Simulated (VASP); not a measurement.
# K2RhCl4 (P1) in VASP: single point with PBE

Aim: the single point of K2RhCl4 with PBE.

Everything below comes from runs of VASP 6.6.1. Logs are shortened: lines on timing, memory, paths and dates and some standing lists are left out, and cuts for length are marked.

### 1 The cell of the first run

The typed cell holds 7 atoms: a = 7.056 Å, b = 7.030 Å, c = 4.248 Å, α = 90.77°, β = 89.17°, γ = 88.26°.

### 2 Single point, PBE

File INCAR:

```
  ALGO = Normal
  EDIFF = 1E-6
  ENCUT = 500
  GGA = PE
  GGA_COMPAT = False
  ISIF = 2
  ISMEAR = -1
  LASPH = True
  LCHARG = True
  LELF = True
  LREAL = False
  LVHAR = True
  LWAVE = False
  NBANDS = 40
  NELM = 120
  PREC = Accurate
  SIGMA = 0.1
```

File KPOINTS:

```
Automatic mesh
0
Gamma
  3 3 4
  0 0.5 0.5
```

File POSCAR:

```
K2RhCl4
1.0
    7.0545730000      0.1072320000      0.0521300000
    0.1072320000      7.0287560000     -0.0483200000
    0.0308010000     -0.0285500000      4.2477520000
K Rh Cl
2 1 4
Direct
    0.9953410000      0.5079730000      0.5223270000
    0.4762930000      0.9919330000      0.4982230000
    0.9933650000      0.0099300000      0.0114580000
    0.2392320000      0.2577890000      0.9961610000
    0.7893610000      0.2459790000      0.9805050000
    0.7701110000      0.7623960000      0.0206570000
    0.2553260000      0.7734790000      0.9850670000
```

Potentials or basis: VASP PAW PBE potentials, release 64 (K_sv, Rh_pv, Cl).

On the command line:

```bash
$ cat potpaw_PBE.64/K_sv/POTCAR potpaw_PBE.64/Rh_pv/POTCAR potpaw_PBE.64/Cl/POTCAR > POTCAR
$ mpirun -np 1 vasp_std > vasp.out
```

OUTCAR:

```text
EDIFF = 1E-6
   ENCUT = 500
   GGA = PE
   ISIF = 2
   ISMEAR = -1
   LASPH = True
   LREAL = False
   NELM = 120
   PREC = Accurate

 ion  position               nearest neighbor table
   1  0.995  0.508  0.522-   5 3.08   6 3.14   4 3.18   6 3.21
   2  0.476  0.992  0.498-   7 3.03   7 3.11   4 3.22
   3  0.993  0.010  0.011-   5 2.17   6 2.38   7 2.45   4 2.50
   4  0.239  0.258  0.996-   3 2.50   1 3.18   2 3.22
   5  0.789  0.246  0.981-   3 2.17   1 3.08
   6  0.770  0.762  0.021-   3 2.38   1 3.14   1 3.21
   7  0.255  0.773  0.985-   3 2.45   2 3.03   2 3.11

  LATTYP: Found a triclinic cell.
 ALAT       =     7.0555805184
 B/A-ratio  =     1.4329201629
 C/A-ratio  =     0.6020708856
 COS(alpha) =     0.0007693683
 COS(beta)  =     0.0145357114
 COS(gamma) =     0.7190113167

  Lattice vectors:

 A1 = (   7.0545730000,   0.1072320000,   0.0521300000)
 A2 = (   7.1618050000,   7.1359880000,   0.0038100000)
 A3 = (   0.0308010000,  -0.0285500000,   4.2477520000)

Analysis of symmetry for initial positions (statically):
=====================================================================
 Subroutine PRICEL returns:
 Original cell was already a primitive cell.

 Routine SETGRP: Setting up the symmetry group for a
 triclinic supercell.

 Subroutine GETGRP returns: Found  1 space group operations
 (whereof  1 operations were pure point group operations)
 out of a pool of  2 trial point group operations.

The static configuration has the point symmetry C_1 .

Analysis of symmetry for dynamics (positions and initial velocities):
=====================================================================
 Subroutine PRICEL returns:
 Original cell was already a primitive cell.

 Routine SETGRP: Setting up the symmetry group for a
 triclinic supercell.

 Subroutine GETGRP returns: Found  1 space group operations
 (whereof  1 operations were pure point group operations)
 out of a pool of  2 trial point group operations.

The dynamic configuration has the point symmetry C_1 .

 Subroutine INISYM returns: Found  1 space group operations
 (whereof  1 operations are pure point group operations),
 and found     1 'primitive' translations

----------------------------------------------------------------------------------------

                                     Primitive cell

  volume of cell :     210.5541

  direct lattice vectors                    reciprocal lattice vectors
     7.054573000  0.107232000  0.052130000     0.141792720 -0.002170384 -0.001042745
     0.107232000  7.028756000 -0.048320000    -0.002170384  0.142312482  0.000972249
     0.030801000 -0.028550000  4.247752000    -0.001764822  0.001645501  0.235442497

  length of vectors
     7.055580518  7.029739997  4.247959611     0.141813163  0.142332352  0.235454861

  position of ions in fractional coordinates (direct lattice)
     0.995341000  0.507973000  0.522327000
     0.476293000  0.991933000  0.498223000
     0.993365000  0.009930000  0.011458000
     0.239232000  0.257789000  0.996161000
     0.789361000  0.245979000  0.980505000
     0.770111000  0.762396000  0.020657000
     0.255326000  0.773479000  0.985067000

  ion indices of the primitive-cell ions
   primitive index   ion index
                 1           1
                 2           2
                 3           3
                 4           4
                 5           5
                 6           6
                 7           7

----------------------------------------------------------------------------------------

 KPOINTS: Automatic mesh

Automatic generation of k-mesh.
 Grid dimensions read from file:
 generate k-points for:    3    3    4

 Generating k-lattice:

  Cartesian coordinates                     Fractional coordinates (reciprocal lattice)
     0.047264240 -0.000723461 -0.000347582     0.333333333 -0.000000000  0.000000000
    -0.000723461  0.047437494  0.000324083    -0.000000000  0.333333333 -0.000000000
    -0.000441206  0.000411375  0.058860624     0.000000000  0.000000000  0.250000000

  Length of vectors
     0.047271054  0.047444117  0.058863715

  Shift w.r.t. Gamma in fractional coordinates (k-lattice)
     0.000000000  0.500000000  0.500000000

 Subroutine IBZKPT returns following result:
 ===========================================

 Found     18 irreducible k-points:

 Following reciprocal coordinates:
            Coordinates               Weight
  0.000000  0.166667  0.125000      2.000000
  0.333333  0.166667  0.125000      2.000000
 -0.333333  0.166667  0.125000      2.000000
  0.000000  0.500000  0.125000      2.000000
  0.333333  0.500000  0.125000      2.000000
 -0.333333  0.500000  0.125000      2.000000
[... 10 lines left out ...]
  0.333333 -0.166667  0.375000      2.000000
 -0.333333 -0.166667  0.375000      2.000000
   k-points           NKPTS =     18   k-points in BZ     NKDIM =     18   number of bands    NBANDS=     40
   number of dos      NEDOS =    301   number of ions     NIONS =      7
   total plane-waves  NPLWV =  93312
   dimension x,y,z NGX =    54 NGY =   54 NGZ =   32
   dimension x,y,z NGXF=   108 NGYF=  108 NGZF=   64
   ions per type =               2   1   4
   NGX,Y,Z   is equivalent  to a cutoff of  12.72, 12.77, 12.52 a.u.
   NGXF,Y,Z  is equivalent  to a cutoff of  25.45, 25.54, 25.05 a.u.
 SYSTEM =  unknown system
   PREC   = accura    normal or accurate (medium, high low for compatibility)
   ISTART =      0    job   : 0-new  1-cont  2-samecut
   ICHARG =      2    charge: 1-file 2-atom 10-const
   ISPIN  =      1    spin polarized calculation?
   LNONCOLLINEAR =      F non collinear calculations
   LSORBIT =      F    spin-orbit coupling
   LASPH  =      T    aspherical Exc in radial PAW
   ENCUT  =  500.0 eV  36.75 Ry    6.06 a.u.  12.86 12.82  7.75*2*pi/ulx,y,z
   NELM   =    120;   NELMIN=  2; NELMDL= -5     # of ELM steps
   EDIFF  = 0.1E-05   stopping-criterion for ELM
   LREAL  =      F    real-space projection
   EDIFFG = 0.1E-04   stopping-criterion for IOM
   NSW    =      0    number of steps for IOM
   IBRION =     -1    ionic relax: 0-MD 1-quasi-New 2-CG
   NFREE  =      0    steps in history (QN), initial steepest desc. (CG)
   ISIF   =      2    stress and relaxation
   ISYM   =      2    0-nonsym 1-usesym 2-fastsym
   POTIM  = 0.5000    time-step for ionic-motion
   TEBEG  =    0.0;   TEEND  =   0.0 temperature during run
   PSTRESS=    0.0 pullay stress
   NELECT =      61.0000    total number of electrons
   NUPDOWN=      -1.0000    fix difference up-down
   EMIN   =  10.00;   EMAX   =-10.00  energy-range for DOS
   EFERMI =   0.00;   METHOD = LEGACY
   ISMEAR =    -1;   SIGMA  =   0.10  broadening in eV -4-tet -1-fermi 0-gaus
   EFERMI_NEDOS =   21; number of points for ismear=-14 and -15
   IALGO  =     38    algorithm
   IMIX   =      4    mixing-type and parameters
     AMIX     =   0.40;   BMIX     =  1.00
     AMIX_MAG =   1.60;   BMIX_MAG =  1.00
  volume/ion in A,a.u.               =      30.08       202.98
  Fermi-wavevector in a.u.,A,eV,Ry     =   1.083254  2.047053 15.965605  1.173439
  Thomas-Fermi vector in A             =   2.219315
   LORBIT       =      0    0 simple, 1 ext, 2 COOP (PROOUT), +10 PAW based schemes
   GGA     = PE    functional components
   LHFCALC =     F    Hartree Fock is set to
   AEXX    =    0.0000 exact exchange contribution
   IVDW    =     0    specifies the selected vdW correction
   LEPSILON=     F    determine dielectric tensor
   LRPA    =     F    only Hartree local field effects (RPA)
 non-spin polarized calculation
  energy-cutoff  :      500.00
  volume of cell :      210.55
 maximum number of plane-waves:      5368
 NGX is ok and might be reduce to    54
   NGX = 25   NGY = 25   NGZ = 15

 number of electron      61.0000003 magnetization

 Free energy of the ion-electron system (eV)
  ---------------------------------------------------
  ext. energy  EPLUGINS =         0.00000000
  ---------------------------------------------------
  free energy    TOTEN  =       -25.17633735 eV

  energy without entropy =      -24.91679399  energy(sigma->0) =      -25.04656567

 E-fermi :   0.4554     XC(G=0):  -7.7360

 val. band max:        0.3774411837   @ k =   0.3333   0.5000   0.3750
 cond. band min:       1.9324929135   @ k =  -0.3333   0.5000   0.1250
 fundamental gap:      1.5550517298
 Fermi energy:         0.4554271127

 k-point     1 :       0.0000    0.1667    0.1250
  band No.  band energies     occupation
      1     -45.4594      2.00000
      2     -45.1996      2.00000
      3     -44.5915      2.00000
      4     -28.5513      2.00000
      5     -28.4644      2.00000
      6     -14.5931      2.00000
[... 32 lines left out ...]
     39       7.5556      0.00000
     40       8.0784      0.00000

 k-point     2 :       0.3333    0.1667    0.1250
  band No.  band energies     occupation
      1     -45.4594      2.00000
      2     -45.1996      2.00000
      3     -44.5915      2.00000
      4     -28.5513      2.00000
      5     -28.4644      2.00000
      6     -14.5833      2.00000
[... 32 lines left out ...]
     39       7.7213      0.00000
     40       7.8722      0.00000

 k-point     3 :      -0.3333    0.1667    0.1250
  band No.  band energies     occupation
      1     -45.4594      2.00000
      2     -45.1996      2.00000
      3     -44.5915      2.00000
      4     -28.5513      2.00000
      5     -28.4644      2.00000
      6     -14.5828      2.00000
[... 595 lines left out ...]
  band No.  band energies     occupation
      1     -45.4593      2.00000
      2     -45.1996      2.00000
      3     -44.5922      2.00000
      4     -28.5471      2.00000
      5     -28.4601      2.00000
      6     -14.5619      2.00000
[... 32 lines left out ...]
     39       7.9389      0.00000
     40       8.3552      0.00000

 k-point    18 :      -0.3333   -0.1667    0.3750
  band No.  band energies     occupation
      1     -45.4593      2.00000
      2     -45.1996      2.00000
      3     -44.5922      2.00000
      4     -28.5471      2.00000
      5     -28.4601      2.00000
      6     -14.5647      2.00000
[... 32 lines left out ...]
     39       8.0070      0.00000
     40       8.3127      0.00000

------------------------ aborting loop because EDIFF is reached ----------------------------------------

  FORCE on cell =-STRESS in cart. coord.  units (eV):
  Direction    XX          YY          ZZ          XY          YZ          ZX
  --------------------------------------------------------------------------------------
  -------------------------------------------------------------------------------------
  Total        0.3837934      0.0913256      0.0613267     -2.4756267     -0.2005163      0.0337728
  in kB        2.9204145      0.6949276      0.4666554    -18.8378840     -1.5257968      0.2569887
  external PRESSURE =       1.3606658 kB  Pullay stress =       0.0000000 kB

 VOLUME and BASIS-vectors are now :
 -----------------------------------------------------------------------------
  energy-cutoff  :      500.00
  volume of cell :      210.55
      direct lattice vectors                 reciprocal lattice vectors
     7.054573000  0.107232000  0.052130000     0.141792720 -0.002170384 -0.001042745
     0.107232000  7.028756000 -0.048320000    -0.002170384  0.142312482  0.000972249
     0.030801000 -0.028550000  4.247752000    -0.001764822  0.001645501  0.235442497

 POSITION                                       TOTAL-FORCE (eV/Angst)
 -----------------------------------------------------------------------------------
      7.09226      3.66224      2.24606         0.202621      0.088510     -0.167194
      3.48176      7.00890      2.09323         0.183248      0.162513     -0.043719
      7.00918      0.17599      0.09998         2.215128     -1.049492     -0.170841
      1.74601      1.80915      4.23146        -0.530663     -0.756631      0.113383
      5.62518      1.78558      4.19421        -1.484295      0.717008      0.083369
      5.51519      5.44069      0.09105         0.211207      0.612997      0.016309
      1.91450      5.43585      4.16026        -0.797246      0.225095      0.168693
 -----------------------------------------------------------------------------------
    total drift:                                0.000324      0.000139     -0.000578

  FREE ENERGIE OF THE ION-ELECTRON SYSTEM (eV)
  ---------------------------------------------------
  free  energy   TOTEN  =       -25.1763373513 eV

  energy  without entropy=      -24.9167939944  energy(sigma->0) =      -25.04656567
```

Wall time 3.1 min (1 thread of Intel Xeon (Emerald Rapids), shared host); peak memory 0.37 GiB.

Results:

- Free energy: -25.1763 eV
- Pressure: 0.1 GPa
- Largest force: 2.457 eV/Å
- Band gap on the k mesh: zero (an odd number of electrons rules out a gap without spin polarisation)

Forces in eV/Å, atoms in the order of the input:
```
K    0.203  0.089 -0.167
K    0.183  0.163 -0.044
Rh   2.215 -1.049 -0.171
Cl  -0.531 -0.757  0.113
Cl  -1.484  0.717  0.083
Cl   0.211  0.613  0.016
Cl  -0.797  0.225  0.169
```

Caveat: the k points lie up to 0.37 Å⁻¹ apart, too coarse for converged energies and pressures of a metal; an odd number of electrons without spin polarisation forces a metal; a magnetic or distorted state may lie lower.

The gap in the log of VASP goes by the Fermi energy; the results here count the filled bands.